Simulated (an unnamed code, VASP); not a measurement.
**TiSi2 in VASP and in the unnamed code**

```
CELL_PARAMETERS angstrom
0.00000 4.11800 4.38934
2.38650 0.00000 4.38934
2.38650 4.11800 0.00000
ATOMIC_POSITIONS crystal
Ti 0.75000 0.75000 0.75000
Ti 0.50000 0.50000 0.50000
Si 0.08809 0.41191 0.08809
Si 0.41191 0.08809 0.41191
Si 0.16191 0.83809 0.16191
Si 0.83809 0.16191 0.83809
```

Change from the starting cell: z stretched by +3 %, ions relaxed.

Alike in both runs: functional PBE; k mesh 13 × 13 × 13; occupations fermi-dirac, width 0.05 eV; no spin polarisation.

The unnamed code relaxed the structure, and its values are those at the end. VASP's run is a single point on that final structure, the one shown.

|  | VASP | unnamed code |
| --- | --- | --- |
| version | VASP 6.6.1 | unnamed code |
| potentials or method | VASP PAW PBE potentials, release 64 (Ti_sv, Si) | plane-wave PAW, scalar-relativistic |
| plane-wave cutoff (eV) | 520 | 420 |
| valence electrons in the cell | 40 | 40 |

```tsv
	VASP	unnamed code	unnamed code less VASP
pressure (GPa)	-2.4	-2.4	0.00
```

The unnamed code's warnings: stress scf threshold loose.

Time and hardware:

- unnamed code: 180 s of wall time on 1 thread of an Intel Xeon Platinum 8488C (Sapphire Rapids), started by `dft run input.yaml --threads 1 --pin off --max-ram 3072MiB --backend cpu --events-out ev --progress --plain --runs-dir out`.

Each time is that of a single run on a host shared with other jobs, which can slow it. The unnamed code's time covers its whole relaxation, of 3 steps. The unnamed code was a development build. These times show the scale of the cost.
